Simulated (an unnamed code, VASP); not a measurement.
One calculation of MnS, two programs

Contents of INCAR:

```
SYSTEM = MnS
PREC = Accurate
ENCUT = 520
EDIFF = 1E-6
ISMEAR = 0
SIGMA = 0.1
LREAL = .False.
LASPH = .True.
NELM = 150
ALGO = Normal
ISIF = 2
LWAVE = .False.
LCHARG = .False.
ISPIN = 2
MAGMOM = 4.29 0
LORBIT = 11
LMAXMIX = 4
GGA = PS
NBANDS = 20
```

File KPOINTS:

```
regular mesh
0
Gamma
  14 14 14
  0 0 0
```

POSCAR

```
MnS
1.0
    0.0000000000      2.7043342018      2.7043342018
    2.7043342018      0.0000000000      2.7043342018
    2.7043342018      2.7043342018      0.0000000000
Mn S
1 1
Direct
    0.0000000000      0.0000000000      0.0000000000
    0.2500000000      0.2500000000      0.2500000000
```

Input for the unnamed code:

```yaml
crystal:
  lattice:
    - [0.0, 2.7043342018, 2.7043342018]
    - [2.7043342018, 0.0, 2.7043342018]
    - [2.7043342018, 2.7043342018, 0.0]
  atoms:
    - { symbol: Mn, position: [0.0, 0.0, 0.0], spin: 4.29 }
    - { symbol: S, position: [0.25, 0.25, 0.25] }
basis:
  ecutwfc: 420
kpoints:
  mp_grid: { grid: [14, 14, 14] }
hamiltonian:
  xc: pbesol
scf:
  occupations: { method: gaussian, width: 0.1 }
output:
  forces: true
  stress: true
  eigenvalues: true
  populations: true
magnetization:
  spin_polarized: true
```

Alike in both runs: task single point; functional PBEsol; k mesh 14 × 14 × 14; occupations gaussian, width 0.1 eV; collinear spin.

```csv
,VASP,unnamed code
version,VASP 6.6.1,unnamed code
potentials or method,"VASP PAW PBE potentials, release 64 (Mn_pv, S)","scalar-relativistic, plane waves, PAW"
plane-wave cutoff (eV),520,420
valence electrons in the cell,19,21
```

VASP gave:

- gap on the k mesh at the Fermi level (eV): none
- pressure (GPa): 0.9
- net moment per atom (μB): 2.23
- size of the moment on the site where the two differ most (μB): 3.99

What did the unnamed code give for the same quantities?

gap on the k mesh at the Fermi level (eV): none; pressure (GPa): 0.7; net moment per atom (μB): 2.22; size of the moment on the site where the two differ most (μB): 3.77.

VASP's potentials were made for PBE, not for PBEsol. Site moments also hang on the region over which each program counts them. A gap of «none» marks a metal or a gap that the smearing closes. VASP's potentials hold 19 valence electrons a cell and the unnamed code's 21, so a difference there can come from the potentials and not from the codes.

Cost of the runs:

- unnamed code: 23 s of wall time on 1 thread of an Arm Neoverse V1, started by `dft run input.yaml --threads 1 --pin off --max-ram 2560MiB --backend cpu --events-out ev --progress --plain --runs-dir out`.

Each run was timed once on a shared host, so it is rough. A run may also have computed things that aren't shown. The unnamed code was a development build. These times show the scale of the cost.
